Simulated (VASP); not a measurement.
# Cd4Se (P-4m2) in VASP: further runs

Cd4Se is run at these levels: PBE; tasks: single point.

Program: VASP 6.6.1. These are calculated values, not measurements. Logs are shortened: lines on timing, memory, paths and dates and some standing lists are left out, and cuts for length are marked.

## Step 1: The cell of the first run

The structure is tetragonal, space group P-4m2 (No. 115). Conventional cell: a = 4.326 Å, b = 4.326 Å, c = 7.574 Å, α = 90.00°, β = 90.00°, γ = 90.00°. Cd (site symmetry 2mm) has 2 Se at 2.72 Å and 4 Cd at 3.04 Å within 3.6 Å. Cd (site symmetry -4m2) has 8 Cd at 3.04 to 3.06 Å and 2 Se at 3.79 Å within 4.0 Å. Within 4.0 Å of Cd (site symmetry -4m2) lie 8 Cd at 3.04 to 3.06 Å. Within 3.6 Å of Se (site symmetry -4m2) lie 4 Cd at 2.72 Å.

## Step 2: Single point, PBE

The input, INCAR:

```
SYSTEM = Cd4Se
  ALGO = Normal
  EDIFF = 1E-6
  ENCUT = 500
  GGA = PE
  GGA_COMPAT = .False.
  ISIF = 2
  ISMEAR = 0
  LASPH = .True.
  LCHARG = .True.
  LELF = .True.
  LREAL = .False.
  LVHAR = .True.
  LWAVE = .False.
  NBANDS = 35
  NELM = 120
  PREC = Accurate
  SIGMA = 0.1
```

The input, KPOINTS:

```
k-points
0
Gamma
  4 4 2
  0 0 0
```

The input, POSCAR:

```
Cd4Se
1.0
    4.3263075796      0.0000000000      0.0000000000
    0.0000000000      4.3263075796      0.0000000000
    0.0000000000      0.0000000000      7.5735059339
Cd Se
4 1
Direct
    0.5000000000      0.0000000000      0.7827036380
    0.0000000000      0.5000000000      0.2172963620
    0.0000000000      0.0000000000      0.5000000000
    0.5000000000      0.5000000000      0.5000000000
    0.0000000000      0.0000000000      0.0000000000
```

Potentials or basis: VASP PAW PBE potentials, release 64 (Cd, Se).

Launch:

```bash
$ cat potpaw_PBE.64/Cd/POTCAR potpaw_PBE.64/Se/POTCAR > POTCAR
$ mpirun -np 1 vasp_std > vasp.out
```

OUTCAR:

```text
SYSTEM = Cd4Se
   EDIFF = 1E-6
   ENCUT = 500
   GGA = PE
   ISIF = 2
   ISMEAR = 0
   LASPH = .True.
   LREAL = .False.
   NELM = 120
   PREC = Accurate

 ion  position               nearest neighbor table
   1  0.500  0.000  0.783-   5 2.72   5 2.72   3 3.04   4 3.04   3 3.04   4 3.04
   2  0.000  0.500  0.217-   5 2.72   5 2.72   3 3.04   3 3.04   4 3.04   4 3.04
   3  0.000  0.000  0.500-   1 3.04   2 3.04   2 3.04   1 3.04   4 3.06   4 3.06   4 3.06   4 3.06

   4  0.500  0.500  0.500-   1 3.04   2 3.04   1 3.04   2 3.04   3 3.06   3 3.06   3 3.06   3 3.06

   5  0.000  0.000  0.000-   1 2.72   2 2.72   2 2.72   1 2.72

  LATTYP: Found a simple tetragonal cell.
 ALAT       =     4.3263075796
 C/A-ratio  =     1.7505703870

  Lattice vectors:

 A1 = (   4.3263075796,   0.0000000000,   0.0000000000)
 A2 = (   0.0000000000,   4.3263075796,   0.0000000000)
 A3 = (   0.0000000000,   0.0000000000,   7.5735059339)

Analysis of symmetry for initial positions (statically):
=====================================================================
 Subroutine PRICEL returns:
 Original cell was already a primitive cell.

 Routine SETGRP: Setting up the symmetry group for a
 simple tetragonal supercell.

 Subroutine GETGRP returns: Found  8 space group operations
 (whereof  8 operations were pure point group operations)
 out of a pool of 16 trial point group operations.

The static configuration has the point symmetry D_2d.

Analysis of symmetry for dynamics (positions and initial velocities):
=====================================================================
 Subroutine PRICEL returns:
 Original cell was already a primitive cell.

 Routine SETGRP: Setting up the symmetry group for a
 simple tetragonal supercell.

 Subroutine GETGRP returns: Found  8 space group operations
 (whereof  8 operations were pure point group operations)
 out of a pool of 16 trial point group operations.

The dynamic configuration has the point symmetry D_2d.

 Subroutine INISYM returns: Found  8 space group operations
 (whereof  8 operations are pure point group operations),
 and found     1 'primitive' translations

----------------------------------------------------------------------------------------

[... 82 lines left out ...]
   LASPH  =      T    aspherical Exc in radial PAW
   ENCUT  =  500.0 eV  36.75 Ry    6.06 a.u.   7.89  7.89 13.81*2*pi/ulx,y,z
   NELM   =    120;   NELMIN=  2; NELMDL= -5     # of ELM steps
   EDIFF  = 0.1E-05   stopping-criterion for ELM
   LREAL  =      F    real-space projection
   EDIFFG = 0.1E-04   stopping-criterion for IOM
   NSW    =      0    number of steps for IOM
   IBRION =     -1    ionic relax: 0-MD 1-quasi-New 2-CG
   NFREE  =      0    steps in history (QN), initial steepest desc. (CG)
   ISIF   =      2    stress and relaxation
   ISYM   =      2    0-nonsym 1-usesym 2-fastsym
   POTIM  = 0.5000    time-step for ionic-motion
   TEBEG  =    0.0;   TEEND  =   0.0 temperature during run
   PSTRESS=    0.0 pullay stress
   NELECT =      54.0000    total number of electrons
   NUPDOWN=      -1.0000    fix difference up-down
   EMIN   =  10.00;   EMAX   =-10.00  energy-range for DOS
   EFERMI =   0.00;   METHOD = LEGACY
   ISMEAR =     0;   SIGMA  =   0.10  broadening in eV -4-tet -1-fermi 0-gaus
   EFERMI_NEDOS =   21; number of points for ismear=-14 and -15
   IALGO  =     38    algorithm
   IMIX   =      4    mixing-type and parameters
     AMIX     =   0.40;   BMIX     =  1.00
     AMIX_MAG =   1.60;   BMIX_MAG =  1.00
  volume/ion in A,a.u.               =      28.35       191.32
  Fermi-wavevector in a.u.,A,eV,Ry     =   1.186758  2.242647 19.162371  1.408395
  Thomas-Fermi vector in A             =   2.322924
   LORBIT       =      0    0 simple, 1 ext, 2 COOP (PROOUT), +10 PAW based schemes
   GGA     = PE    functional components
   LHFCALC =     F    Hartree Fock is set to
   AEXX    =    0.0000 exact exchange contribution
   IVDW    =     0    specifies the selected vdW correction
   LEPSILON=     F    determine dielectric tensor
   LRPA    =     F    only Hartree local field effects (RPA)
 non-spin polarized calculation
 Gauss-broadening in eV      SIGMA  =   0.10
  energy-cutoff  :      500.00
  volume of cell :      141.75
 maximum number of plane-waves:      3616
 NGX is ok and might be reduce to    32

 number of electron      53.9999973 magnetization

 Free energy of the ion-electron system (eV)
  ---------------------------------------------------
  ext. energy  EPLUGINS =         0.00000000
  ---------------------------------------------------
  free energy    TOTEN  =        -7.03462624 eV

  energy without entropy =       -7.02894760  energy(sigma->0) =       -7.03178692

 E-fermi :   1.4299     XC(G=0):  -9.2343

 val. band max:        1.3439376617   @ k =   0.2500   0.2500   0.5000
 cond. band min:       1.4326122300   @ k =   0.5000   0.5000   0.5000
 fundamental gap:      0.0886745683
 Fermi energy:         1.4298928786

 k-point     1 :       0.0000    0.0000    0.0000
  band No.  band energies     occupation
      1     -11.7189      2.00000
      2      -7.9095      2.00000
      3      -7.8791      2.00000
      4      -7.7723      2.00000
      5      -7.7723      2.00000
      6      -7.7480      2.00000
[... 445 lines left out ...]
     34       6.7174      0.00000
     35       6.7174      0.00000

------------------------ aborting loop because EDIFF is reached ----------------------------------------

  FORCE on cell =-STRESS in cart. coord.  units (eV):
  Direction    XX          YY          ZZ          XY          YZ          ZX
  --------------------------------------------------------------------------------------
  -------------------------------------------------------------------------------------
  Total       -0.2502604     -0.2502604      0.8616232      0.0000000     -0.0000000      0.0000000
  in kB       -2.8285963     -2.8285963      9.7385924      0.0000000     -0.0000000      0.0000000
  external PRESSURE =       1.3604666 kB  Pullay stress =       0.0000000 kB

 VOLUME and BASIS-vectors are now :
 -----------------------------------------------------------------------------
  energy-cutoff  :      500.00
  volume of cell :      141.75
      direct lattice vectors                 reciprocal lattice vectors
     4.326307580  0.000000000  0.000000000     0.231143991  0.000000000  0.000000000
     0.000000000  4.326307580  0.000000000     0.000000000  0.231143991  0.000000000
     0.000000000  0.000000000  7.573505934     0.000000000  0.000000000  0.132039244

 POSITION                                       TOTAL-FORCE (eV/Angst)
 -----------------------------------------------------------------------------------
      2.16315      0.00000      5.92781         0.000000     -0.000000     -0.026762
      0.00000      2.16315      1.64570        -0.000000     -0.000000      0.026762
      0.00000      0.00000      3.78675        -0.000000     -0.000000      0.000000
      2.16315      2.16315      3.78675        -0.000000      0.000000      0.000000
      0.00000      0.00000      0.00000        -0.000000     -0.000000      0.000000
 -----------------------------------------------------------------------------------
    total drift:                                0.000000      0.000000     -0.000000

  FREE ENERGIE OF THE ION-ELECTRON SYSTEM (eV)
  ---------------------------------------------------
  free  energy   TOTEN  =        -7.0346262377 eV

  energy  without entropy=       -7.0289476030  energy(sigma->0) =       -7.03178692
```

OSZICAR:

```text
N       E                     dE             d eps       ncg     rms          rms(c)
DAV:   1     0.384358699430E+03    0.38436E+03   -0.26915E+04   840   0.141E+03
DAV:   2     0.780942392178E+01   -0.37655E+03   -0.36657E+03   884   0.374E+02
DAV:   3    -0.754758510006E+01   -0.15357E+02   -0.15263E+02   953   0.772E+01
DAV:   4    -0.766135487445E+01   -0.11377E+00   -0.11369E+00   911   0.548E+00
DAV:   5    -0.766190884573E+01   -0.55397E-03   -0.55394E-03   941   0.372E-01    0.664E+00
DAV:   6    -0.704367616223E+01    0.61823E+00   -0.13740E+00  1024   0.861E+00    0.525E+00
DAV:   7    -0.703725503225E+01    0.64211E-02   -0.41783E-01   888   0.257E+00    0.266E+00
DAV:   8    -0.703620610233E+01    0.10489E-02   -0.54615E-02   911   0.173E+00    0.296E-01
DAV:   9    -0.703435274133E+01    0.18534E-02   -0.96055E-03   917   0.805E-01    0.107E-01
DAV:  10    -0.703456994170E+01   -0.21720E-03   -0.11496E-03   903   0.177E-01    0.683E-02
DAV:  11    -0.703462812589E+01   -0.58184E-04   -0.15330E-04   879   0.912E-02    0.105E-02
DAV:  12    -0.703462549459E+01    0.26313E-05   -0.19104E-05   914   0.327E-02    0.409E-03
DAV:  13    -0.703462623773E+01   -0.74314E-06   -0.37444E-06   801   0.826E-03
   1 F= -.70346262E+01 E0= -.70317869E+01  d E =-.567863E-02
```

It took 37 s on 1 thread of Intel Xeon 8481C, shared host; peak memory 0.24 GiB.

What came out:

* Free energy: -7.0346 eV
* Pressure: 0.1 GPa
* Largest force: 0.027 eV/Å
* Band gap on the k mesh: zero (bands 27 and 28 overlap by 3.20 eV)

Forces on the atoms (eV/Å):
```
Cd   0.000  0.000 -0.027
Cd   0.000  0.000  0.027
Cd   0.000  0.000  0.000
Cd   0.000  0.000  0.000
Se   0.000  0.000  0.000
```

Levels at points of the mesh, in eV from the Fermi level:
```tsv
k point	band 24	band 25	band 26	band 27	band 28	band 29	band 30	band 31
(0.00, 0.00, 0.00)	-2.04	-2.04	-0.18	0.24	1.94	1.94	2.72	3.30
(0.50, 0.00, 0.00)	-3.62	-3.29	-1.71	-0.92	1.69	2.73	3.79	4.10
(0.50, 0.50, 0.00)	-3.20	-2.16	-1.81	-1.81	-1.75	0.87	2.11	2.11
(0.00, 0.00, 0.50)	-2.85	-1.93	-1.93	1.45	1.45	2.04	2.23	3.22
(0.50, 0.00, 0.50)	-4.11	-1.94	-1.69	-0.41	0.49	2.45	3.51	3.89
(0.50, 0.50, 0.50)	-3.60	-2.05	-2.05	-1.99	-0.37	0.00	1.61	3.07
```

Caveat: the k points lie up to 0.41 Å⁻¹ apart, too coarse for converged energies and pressures of a metal.

## Step 3: Single point, PBE

INCAR is that of step 2.

KPOINTS is that of step 2.

The input, POSCAR:

```
Cd4Se
1.0
    4.3263075821      0.0000000000      0.0000000000
    0.0000000000      4.3263075821      0.0000000000
    0.0000000000      0.0000000000      7.5735059135
Cd Se
4 1
Direct
    0.5000000000      0.0000000000      0.7827036378
    0.0000000000      0.5000000000      0.2172963622
    0.0000000000      0.0000000000      0.5000000000
    0.5000000000      0.5000000000      0.5000000000
    0.0000000000      0.0000000000      0.0000000000
```

Potentials or basis: VASP PAW PBE potentials, release 64 (Cd, Se).

Launch:

```bash
$ cat potpaw_PBE.64/Cd/POTCAR potpaw_PBE.64/Se/POTCAR > POTCAR
$ mpirun -np 1 vasp_std > vasp.out
```

It took 40 s on 1 thread of Intel Xeon 8481C, shared host; peak memory 0.24 GiB.

Results (log left out):

* Free energy: -7.0346 eV
* Pressure: 0.1 GPa
* Largest force: 0.027 eV/Å
* Band gap on the k mesh: zero (bands 27 and 28 overlap by 3.20 eV)

Forces on the atoms (eV/Å):
```
Cd   0.000  0.000 -0.027
Cd   0.000  0.000  0.027
Cd   0.000  0.000  0.000
Cd   0.000  0.000  0.000
Se   0.000  0.000  0.000
```

Stress tensor (GPa, compression positive):
```
-0.28  0.00  0.00
 0.00 -0.28  0.00
 0.00  0.00  0.97
```

Levels at points of the mesh, in eV from the Fermi level:
| k point | band 25 | band 26 | band 27 | band 28 | band 29 | band 30 |
| --- | --- | --- | --- | --- | --- | --- |
| (0.00, 0.00, 0.00) | -2.04 | -0.18 | 0.24 | 1.94 | 1.94 | 2.72 |
| (0.50, 0.00, 0.00) | -3.29 | -1.71 | -0.92 | 1.69 | 2.73 | 3.79 |
| (0.50, 0.50, 0.00) | -2.16 | -1.81 | -1.81 | -1.75 | 0.87 | 2.11 |
| (0.00, 0.00, 0.50) | -1.93 | -1.93 | 1.45 | 1.45 | 2.04 | 2.23 |
| (0.50, 0.00, 0.50) | -1.94 | -1.69 | -0.41 | 0.49 | 2.45 | 3.51 |
| (0.50, 0.50, 0.50) | -2.05 | -2.05 | -1.99 | -0.37 | 0.00 | 1.61 |

Caveat: the k points lie up to 0.41 Å⁻¹ apart, too coarse for converged energies and pressures of a metal.

The gap in the log of VASP goes by the Fermi energy; the results here count the filled bands.